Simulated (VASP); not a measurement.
# Fe: single point with r2SCAN

The system is Fe.

```
Fe
1.0
    -1.43270    1.43270    1.43270
     2.86540   -2.86540    2.86540
     1.43270    1.43270   -1.43270
Fe
2
Direct
  0.00000 0.00000 0.00000
  0.00000 0.50000 0.00000
```

| Property | Result |
| --- | --- |
| Program | VASP 6.6.1 |
| Task | single point |
| Functional | r2SCAN |
| Potentials or basis | VASP PAW PBE potentials, release 64 (Fe) |
| Cutoff | 660 eV |
| k mesh | 12 × 6 × 12 |
| Occupations | fermi-dirac, width 0.05 eV |
| Spin | collinear spin, ferromagnetic start |
| Starting moments | [3.12, 3.12] μB |
| Dipole correction | no |
| Further INCAR settings | ALGO = Normal; EDIFF = 1e-06; NBANDS = 19 |

```yaml
Pressure: 1.1 GPa
Net_moment: 5.38 μB per cell
Site_moments: Fe +2.75 μB
Valence_electrons_inside_the_program's_atomic_spheres: Fe 7.20
```

Levels at points of the mesh, in eV from the Fermi level:
Spin up:
```tsv
k point	band 7	band 8	band 9	band 10	band 11	band 12	band 13	band 14	band 15	band 16
(0.00, 0.00, 0.00)	-1.86	-1.86	-1.83	-1.70	-0.55	0.57	6.89	18.80	20.24	23.40
(0.50, 0.00, 0.00)	-1.70	-1.70	-0.55	-0.55	0.57	0.57	6.89	6.89	18.80	18.80
(0.00, 0.50, 0.00)	-2.03	-2.03	-1.92	-1.92	-1.81	-1.81	15.78	15.78	21.67	21.67
(0.50, 0.50, 0.00)	-1.93	-1.93	-1.50	-1.50	1.80	1.80	10.87	10.87	11.82	11.82
(0.50, 0.00, 0.50)	-0.80	-0.80	-0.80	-0.55	0.57	6.89	9.96	9.96	9.96	15.52
(0.50, 0.50, 0.50)	-2.07	-2.07	-0.68	-0.68	4.95	4.95	7.57	7.57	13.75	13.75
```
Spin down:
```
           k point  band 1  band 2  band 3  band 4  band 5  band 6  band 7  band 8  band 9  band 10
(0.00, 0.00, 0.00)   -9.09   -3.48   -1.02    0.02    0.40    0.40    0.40    2.42    2.59     2.59
(0.50, 0.00, 0.00)   -3.48   -3.47   -1.02   -1.02    0.02    0.02    2.42    2.42    2.88     2.88
(0.00, 0.50, 0.00)   -6.61   -6.61   -0.34   -0.34   -0.11   -0.11    1.76    1.76    2.21     2.21
(0.50, 0.50, 0.00)   -3.11   -3.11   -1.26   -1.26   -0.80   -0.80    2.24    2.24    2.84     2.84
(0.50, 0.00, 0.50)   -3.48   -2.65   -2.65   -1.02    0.02    2.42    2.88    3.14    3.14     3.14
(0.50, 0.50, 0.50)   -2.21   -2.21   -1.79   -1.79    0.62    0.62    1.43    1.43    3.29     3.29
```

It took 28 min on 1 thread of Oxide Virtual Turin-like Processor, on a shared host, peak memory 0.26 GiB.

Caveat: the PAW data sets were made with another functional, which shifts forces and pressure a little.
